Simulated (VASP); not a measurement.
# Ge2Sb3Se (I4/mmm) in VASP: relaxation of cell and atoms with PBE

Aim: the relaxation of cell and atoms of Ge2Sb3Se with PBE.

Program: VASP 6.6.1. These are calculated values, not measurements. Logs are shortened: lines on timing, memory, paths and dates and some standing lists are left out, and cuts for length are marked.

### Step 1. The cell of the first run

The structure is tetragonal, space group I4/mmm (No. 139). Conventional cell: a = 5.692 Å, b = 5.692 Å, c = 10.640 Å, α = 90.00°, β = 90.00°, γ = 90.00°. Within 3.3 Å of Ge (site symmetry 4mm) lie 1 Se at 2.51 Å and 5 Sb at 2.81 to 2.85 Å. Sb (site symmetry -4m2) has 4 Ge at 2.85 Å and 8 Sb at 3.90 to 4.02 Å and 4 Se at 3.90 Å within 4.1 Å. Within 3.7 Å of Sb (site symmetry 4/mmm) lie 2 Ge at 2.81 Å. Within 3.3 Å of Se (site symmetry 4/mmm) lie 2 Ge at 2.51 Å.

The cell was generated, and may not be a known phase.

### Step 2. Relaxation of cell and atoms, PBE

Input file INCAR:

```
SYSTEM = Ge2Sb3Se
  PREC = Accurate
  ENCUT = 600
  EDIFF = 1E-6
  ISMEAR = 0
  SIGMA = 0.1
  LREAL = .FALSE.
  LASPH = .TRUE.
  NELM = 60
  ALGO = Fast
  ISIF = 3
  LWAVE = .FALSE.
  LCHARG = .FALSE.
  GGA = PE
  IBRION = 2
  NSW = 100
  EDIFFG = -0.01
```

Input file KPOINTS:

```
regular mesh
0
G
  10 10 10
  0 0 0
```

Input file POSCAR:

```
Ge2Sb3Se
1.0
   -2.8458676844      2.8458676844      5.3198392955
    2.8458676844     -2.8458676844      5.3198392955
    2.8458676844      2.8458676844     -5.3198392955
Ge Sb Se
2 3 1
Direct
    0.7363626183      0.7363626183      0.0000000000
    0.2636373817      0.2636373817      0.0000000000
    0.7500000000      0.2500000000      0.5000000000
    0.2500000000      0.7500000000      0.5000000000
    0.0000000000      0.0000000000      0.0000000000
    0.5000000000      0.5000000000      0.0000000000
```

Potentials or basis: VASP PAW PBE potentials, release 64 (Ge_d, Sb, Se).

On the command line:

```bash
cat potpaw_PBE.64/Ge_d/POTCAR potpaw_PBE.64/Sb/POTCAR potpaw_PBE.64/Se/POTCAR > POTCAR
mpirun -np 1 vasp_std > vasp.out
```

OUTCAR:

```text
SYSTEM = Ge2Sb3Se
   PREC = Accurate
   ENCUT = 600
   EDIFF = 1E-6
   ISMEAR = 0
   LREAL = .FALSE.
   LASPH = .TRUE.
   NELM = 60
   ISIF = 3
   GGA = PE
   IBRION = 2
   NSW = 100
   EDIFFG = -0.01

 ion  position               nearest neighbor table
   1  0.736  0.736  0.000-   6 2.51   5 2.81   4 2.85   3 2.85   3 2.85   4 2.85
   2  0.264  0.264  0.000-   6 2.51   5 2.81   3 2.85   4 2.85   4 2.85   3 2.85
   3  0.750  0.250  0.500-   2 2.85   1 2.85   2 2.85   1 2.85
   4  0.250  0.750  0.500-   2 2.85   1 2.85   2 2.85   1 2.85
   5  0.000  0.000  0.000-   1 2.81   2 2.81
   6  0.500  0.500  0.000-   1 2.51   2 2.51

  LATTYP: Found a body centered tetragonal cell.
 ALAT       =     5.6917353688
 C/A-ratio  =     1.8693206732

  Lattice vectors:

 A1 = (  -2.8458676844,   2.8458676844,   5.3198392955)
 A2 = (   2.8458676844,  -2.8458676844,   5.3198392955)
 A3 = (   2.8458676844,   2.8458676844,  -5.3198392955)

Analysis of symmetry for initial positions (statically):
=====================================================================
 Subroutine PRICEL returns:
 Original cell was already a primitive cell.

 Routine SETGRP: Setting up the symmetry group for a
 body centered tetragonal supercell.

 Subroutine GETGRP returns: Found 16 space group operations
 (whereof 16 operations were pure point group operations)
 out of a pool of 16 trial point group operations.

The static configuration has the point symmetry D_4h.

Analysis of symmetry for dynamics (positions and initial velocities):
=====================================================================
 Subroutine PRICEL returns:
 Original cell was already a primitive cell.

 Routine SETGRP: Setting up the symmetry group for a
 body centered tetragonal supercell.

 Subroutine GETGRP returns: Found 16 space group operations
 (whereof 16 operations were pure point group operations)
 out of a pool of 16 trial point group operations.

The dynamic configuration has the point symmetry D_4h.

 Subroutine INISYM returns: Found 16 space group operations
 (whereof 16 operations are pure point group operations),
 and found     1 'primitive' translations

----------------------------------------------------------------------------------------

                                     Primitive cell

  volume of cell :     172.3407

  direct lattice vectors                    reciprocal lattice vectors
    -2.845867684  2.845867684  5.319839295     0.000000000  0.175693340  0.093987802
     2.845867684 -2.845867684  5.319839295     0.175693340  0.000000000  0.093987802
     2.845867684  2.845867684 -5.319839295     0.175693340  0.175693340  0.000000000

  length of vectors
     6.670728287  6.670728287  6.670728287     0.199253248  0.199253248  0.248467905

  position of ions in fractional coordinates (direct lattice)
     0.736362618  0.736362618  0.000000000
     0.263637382  0.263637382  0.000000000
     0.750000000  0.250000000  0.500000000
     0.250000000  0.750000000  0.500000000
     0.000000000  0.000000000  0.000000000
     0.500000000  0.500000000  0.000000000

  ion indices of the primitive-cell ions
   primitive index   ion index
                 1           1
                 2           2
                 3           3
                 4           4
                 5           5
                 6           6

----------------------------------------------------------------------------------------

 KPOINTS: regular mesh

Automatic generation of k-mesh.
 Grid dimensions read from file:
 generate k-points for:   10   10   10

 Generating k-lattice:

  Cartesian coordinates                     Fractional coordinates (reciprocal lattice)
     0.000000000  0.017569334  0.009398780     0.100000000  0.000000000  0.000000000
     0.017569334  0.000000000  0.009398780     0.000000000  0.100000000  0.000000000
     0.017569334  0.017569334  0.000000000     0.000000000  0.000000000  0.100000000

  Length of vectors
     0.019925325  0.019925325  0.024846790

  Shift w.r.t. Gamma in fractional coordinates (k-lattice)
     0.000000000  0.000000000  0.000000000

 Subroutine IBZKPT returns following result:
 ===========================================

 Found    102 irreducible k-points:

 Following reciprocal coordinates:
            Coordinates               Weight
  0.000000  0.000000  0.000000      1.000000
  0.100000  0.000000 -0.000000      8.000000
  0.200000  0.000000 -0.000000      8.000000
  0.300000 -0.000000  0.000000      8.000000
  0.400000  0.000000  0.000000      8.000000
  0.500000  0.000000  0.000000      4.000000
[... 16 lines left out ...]
  0.300000  0.300000  0.000000      8.000000
  0.400000  0.300000  0.000000     16.000000
 [... further k-points ...]
   k-points           NKPTS =    102   k-points in BZ     NKDIM =    102   number of bands    NBANDS=     29
   number of dos      NEDOS =    301   number of ions     NIONS =      6
   total plane-waves  NPLWV = 157464
   dimension x,y,z NGX =    54 NGY =   54 NGZ =   54
   dimension x,y,z NGXF=   108 NGYF=  108 NGZF=  108
   ions per type =               2   3   1
   NGX,Y,Z   is equivalent  to a cutoff of  13.46, 13.46, 13.46 a.u.
   NGXF,Y,Z  is equivalent  to a cutoff of  26.92, 26.92, 26.92 a.u.
 SYSTEM =  Ge2Sb3Se
   PREC   = accura    normal or accurate (medium, high low for compatibility)
   ISTART =      0    job   : 0-new  1-cont  2-samecut
   ICHARG =      2    charge: 1-file 2-atom 10-const
   ISPIN  =      1    spin polarized calculation?
   LNONCOLLINEAR =      F non collinear calculations
   LSORBIT =      F    spin-orbit coupling
   LASPH  =      T    aspherical Exc in radial PAW
   ENCUT  =  600.0 eV  44.10 Ry    6.64 a.u.  13.32 13.32 13.32*2*pi/ulx,y,z
   NELM   =     60;   NELMIN=  2; NELMDL= -5     # of ELM steps
   EDIFF  = 0.1E-05   stopping-criterion for ELM
   LREAL  =      F    real-space projection
   EDIFFG = -.1E-01   stopping-criterion for IOM
   NSW    =    100    number of steps for IOM
   IBRION =      2    ionic relax: 0-MD 1-quasi-New 2-CG
   NFREE  =      1    steps in history (QN), initial steepest desc. (CG)
   ISIF   =      3    stress and relaxation
   ISYM   =      2    0-nonsym 1-usesym 2-fastsym
   POTIM  = 0.5000    time-step for ionic-motion
   TEBEG  =    0.0;   TEEND  =   0.0 temperature during run
   PSTRESS=    0.0 pullay stress
   NELECT =      49.0000    total number of electrons
   NUPDOWN=      -1.0000    fix difference up-down
   EMIN   =  10.00;   EMAX   =-10.00  energy-range for DOS
   EFERMI =   0.00;   METHOD = LEGACY
   ISMEAR =     0;   SIGMA  =   0.10  broadening in eV -4-tet -1-fermi 0-gaus
   EFERMI_NEDOS =   21; number of points for ismear=-14 and -15
   IALGO  =     68    algorithm
   IMIX   =      4    mixing-type and parameters
     AMIX     =   0.40;   BMIX     =  1.00
     AMIX_MAG =   1.60;   BMIX_MAG =  1.00
  volume/ion in A,a.u.               =      28.72       193.84
  Fermi-wavevector in a.u.,A,eV,Ry     =   1.076492  2.034275 15.766914  1.158835
  Thomas-Fermi vector in A             =   2.212378
   LORBIT       =      0    0 simple, 1 ext, 2 COOP (PROOUT), +10 PAW based schemes
   GGA     = PE    functional components
   LHFCALC =     F    Hartree Fock is set to
   AEXX    =    0.0000 exact exchange contribution
   IVDW    =     0    specifies the selected vdW correction
   LEPSILON=     F    determine dielectric tensor
   LRPA    =     F    only Hartree local field effects (RPA)
 conjugate gradient relaxation of ions
 non-spin polarized calculation
 RMM-DIIS sequential band-by-band and
 Gauss-broadening in eV      SIGMA  =   0.10
  energy-cutoff  :      600.00
  volume of cell :      172.34
 maximum number of plane-waves:      5778
 NGX is ok and might be reduce to    54

--------------------------------------- Ionic step        1  -------------------------------------------

 number of electron      48.9999991 magnetization

 Free energy of the ion-electron system (eV)
  ---------------------------------------------------
  ext. energy  EPLUGINS =         0.00000000
  ---------------------------------------------------
  free energy    TOTEN  =       -22.28318963 eV

  energy without entropy =      -22.25056621  energy(sigma->0) =      -22.26687792

------------------------ aborting loop because EDIFF is reached ----------------------------------------

  FORCE on cell =-STRESS in cart. coord.  units (eV):
  Direction    XX          YY          ZZ          XY          YZ          ZX
  --------------------------------------------------------------------------------------
  -------------------------------------------------------------------------------------
  Total       -0.9286563     -0.9286563      0.4682415      0.0000000      0.0000000      0.0000000
  in kB       -8.6333169     -8.6333169      4.3530392      0.0000000      0.0000000      0.0000000
  external PRESSURE =      -4.3045316 kB  Pullay stress =       0.0000000 kB
[... 101 lines left out ...]
  FREE ENERGIE OF THE ION-ELECTRON SYSTEM (eV)
  ---------------------------------------------------
  free  energy   TOTEN  =       -22.2956099773 eV

  energy  without entropy=      -22.2643432580  energy(sigma->0) =      -22.27997662

[... ionic steps 4 to 8 ...]

--------------------------------------- Ionic step        9  -------------------------------------------

 number of electron      49.0000002 magnetization

------------------------ aborting loop because EDIFF is reached ----------------------------------------

  FORCE on cell =-STRESS in cart. coord.  units (eV):
  Direction    XX          YY          ZZ          XY          YZ          ZX
  --------------------------------------------------------------------------------------
  -------------------------------------------------------------------------------------
  Total        0.0852713      0.0852713      0.0424848      0.0000000      0.0000000      0.0000000
  in kB        0.8031671      0.8031671      0.4001629      0.0000000      0.0000000      0.0000000
  external PRESSURE =       0.6688323 kB  Pullay stress =       0.0000000 kB
[... 65 lines left out ...]
  energy  without entropy=      -22.2669352115  energy(sigma->0) =      -22.28272743

--------------------------------------- Ionic step       11  -------------------------------------------

 number of electron      49.0000002 magnetization

 Free energy of the ion-electron system (eV)
  ---------------------------------------------------
  ext. energy  EPLUGINS =         0.00000000
  ---------------------------------------------------
  free energy    TOTEN  =       -22.29852250 eV

  energy without entropy =      -22.26694231  energy(sigma->0) =      -22.28273241

 E-fermi :   5.0782     XC(G=0):  -9.4346

 val. band max:        5.0767942211   @ k =  -0.4000  -0.4000   0.2000
 cond. band min:       5.0799714936   @ k =   0.5000   0.4000   0.0000
 fundamental gap:      0.0031772725
 Fermi energy:         5.0782442964

 k-point     1 :       0.0000    0.0000    0.0000
  band No.  band energies     occupation
      1     -19.6542      2.00000
      2     -19.6478      2.00000
      3     -19.6390      2.00000
      4     -19.6294      2.00000
      5     -19.6201      2.00000
      6     -19.6201      2.00000
[... 757 lines left out ...]
     28       6.5423      0.00000
     29       7.1130      0.00000

 [... further k-points ...]

------------------------ aborting loop because EDIFF is reached ----------------------------------------

  FORCE on cell =-STRESS in cart. coord.  units (eV):
  Direction    XX          YY          ZZ          XY          YZ          ZX
  --------------------------------------------------------------------------------------
  -------------------------------------------------------------------------------------
  Total        0.0506490      0.0506490      0.0083642      0.0000000      0.0000000      0.0000000
  in kB        0.4770858      0.4770858      0.0787863      0.0000000      0.0000000      0.0000000
  external PRESSURE =       0.3443193 kB  Pullay stress =       0.0000000 kB
[... 21 lines left out ...]
  FREE ENERGIE OF THE ION-ELECTRON SYSTEM (eV)
  ---------------------------------------------------
  free  energy   TOTEN  =       -22.2985225046 eV

  energy  without entropy=      -22.2669423069  energy(sigma->0) =      -22.28273241

 reached required accuracy - stopping structural energy minimisation
```

It took 2.2 h on 1 thread of Oxide Virtual Turin-like, shared host; peak memory 0.84 GiB.

What came out:

```
Free energy                           : -22.2985 eV
Relaxed volume                        : 28.35 Å³/atom
Relaxed cell                          : a = 6.688 Å, b = 6.688 Å, c = 6.688 Å, α = 130.27°, β = 130.27°, γ = 72.98°
Space group after relaxing (to 0.1 Å) : I4/mmm (No. 139)
Energy gained by relaxing             : 2.6 meV/atom
Ionic steps                           : 11
Pressure after relaxing               : 0.0 GPa
Largest force after relaxing          : 0.009 eV/Å
Band gap on the k mesh                : zero (an odd number of electrons rules out a gap without spin polarisation)
```

Forces on the atoms (eV/Å):
```
Ge   0.000  0.000 -0.009
Ge   0.000  0.000  0.009
Sb   0.000  0.000  0.000
Sb   0.000  0.000  0.000
Sb   0.000  0.000  0.000
Se   0.000  0.000  0.000
```

The path:
```csv
step,energy change (eV),largest force (eV/Å),pressure (GPa),volume (Å³)
1,0.0000,0.0853,-0.43,172.34
2,-0.0111,0.0852,-0.01,170.42
3,-0.0124,0.0841,0.20,169.57
4,-0.0139,0.0779,-0.02,170.27
5,-0.0140,0.0759,-0.10,170.47
6,-0.0149,0.0452,-0.04,170.32
7,-0.0152,0.0216,0.00,170.19
8,-0.0151,0.0266,0.09,169.95
9,-0.0153,0.0115,0.07,170.10
10,-0.0153,0.0031,0.08,170.07
11,-0.0153,0.0090,0.03,170.09
```

Final structure:
```
CELL_PARAMETERS angstrom
-2.81222 2.81222 5.37683
2.81222 -2.81222 5.37683
2.81222 2.81222 -5.37683
ATOMIC_POSITIONS crystal
Ge 0.73374 0.73374 0.00000
Ge 0.26626 0.26626 0.00000
Sb 0.75000 0.25000 0.50000
Sb 0.25000 0.75000 0.50000
Sb 0.00000 0.00000 0.00000
Se 0.50000 0.50000 0.00000
```

Levels at points of the mesh, in eV from the Fermi level:
| k point | band 23 | band 24 | band 25 | band 26 | band 27 | band 28 |
| --- | --- | --- | --- | --- | --- | --- |
| (0.00, 0.00, 0.00) | -2.05 | -0.67 | 0.16 | 0.97 | 0.97 | 2.03 |
| (0.50, 0.00, 0.00) | -1.25 | -0.28 | -0.23 | -0.16 | 0.85 | 1.80 |
| (0.50, 0.50, 0.00) | 0.39 | 0.44 | 0.45 | 0.72 | 1.13 | 1.24 |
| (0.50, 0.50, 0.50) | -1.26 | -1.18 | 0.12 | 0.25 | 0.25 | 0.61 |

Caveat: spin-orbit coupling is left out, which moves the levels of the heavy elements; an odd number of electrons without spin polarisation forces a metal; a magnetic or distorted state may lie lower.
